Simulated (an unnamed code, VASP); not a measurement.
## One calculation of MgO, two programs

The input INCAR:

```
SYSTEM = MgO
  PREC = Accurate
  ENCUT = 520
  EDIFF = 1E-6
  ISMEAR = 0
  SIGMA = 0.02
  LREAL = .FALSE.
  LASPH = .TRUE.
  NELM = 120
  ALGO = Normal
  ISIF = 2
  LWAVE = .FALSE.
  LCHARG = .FALSE.
  LDIPOL = .TRUE.
  IDIPOL = 3
  DIPOL = 0.5 0.5 0.500
  GGA = CA
  NBANDS = 11
  GGA_COMPAT = .FALSE.
  NELMDL = -8
```

KPOINTS

```
regular mesh
0
G
  9 9 1
  0 0 0
```

File POSCAR:

```
MgO
1.0
    3.0830000000      0.0000000000      0.0000000000
   -1.5415000000      2.6699563199      0.0000000000
    0.0000000000      0.0000000000     28.0000000000
Mg O
1 1
Direct
    0.3333333333      0.6666666667      0.5025535714
    0.6666666667      0.3333333333      0.4974464286
```

Input for the unnamed code:

```yaml
crystal:
  lattice:
    - [3.083, 0.0, 0.0]
    - [-1.5415, 2.6699563199, 0.0]
    - [0.0, 0.0, 28.0]
  atoms:
    - { symbol: Mg, position: [0.3333333333, 0.6666666667, 0.5025535714] }
    - { symbol: O, position: [0.6666666667, 0.3333333333, 0.4974464286] }
  periodic: [true, true, false]
basis:
  ecutwfc: 420
kpoints:
  mp_grid: { grid: [9, 9, 1] }
hamiltonian:
  xc: lda
scf:
  occupations: { method: gaussian, width: 0.02 }
output:
  forces: true
  stress: true
  eigenvalues: true
```

Alike in both runs: task single point; functional LDA; k mesh 9 × 9 × 1; occupations gaussian, width 0.02 eV; no spin polarisation.

|  | VASP | unnamed code |
| --- | --- | --- |
| version | VASP 6.6.1 | unnamed code |
| potentials or method | VASP PAW LDA potentials, release 64 (Mg, O), cutoff 520 eV | scalar-relativistic, plane waves, PAW |
| valence electrons in the cell | 8 | 16 |

The unnamed code gave:

| Property | Result |
| --- | --- |
| gap on the k mesh at the Fermi level (eV) | 3.54 |
| least direct gap on the mesh (eV) | 3.66 |
| rms of the force components (eV/Å) | 0.296 |

**Question.** Estimate VASP's values.

**Answer.** gap on the k mesh at the Fermi level (eV): 3.53; least direct gap on the mesh (eV): 3.66; rms of the force components (eV/Å): 0.296.

LDA's correlation is that of Perdew and Zunger in VASP and of Perdew and Wang (1992) in the unnamed code. Atom by atom the forces differ by 0.001 eV/Å (rms over components). VASP's potentials hold 8 valence electrons a cell and the unnamed code's 16, so a difference there can come from the potentials and not from the codes.

How long it took:

|  | unnamed code | VASP |
| --- | --- | --- |
| wall time | 0.63 s | not given |
| run on | 4 threads | 1 core |
| processor | Intel Xeon 6975P-C (Granite Rapids) | Intel Xeon 6975P-C (Granite Rapids) |
| launch command | `dft run input.yaml --threads 4 --pin off --max-ram 12288MiB --backend cpu --events-out ev --progress --plain --runs-dir out` | `mpirun -np 1 vasp_std > vasp.out` |

Each run was timed once on a host shared with other jobs, which can slow it. A run may also have computed things that aren't shown. The unnamed code was a development build. These times show the scale of the cost.
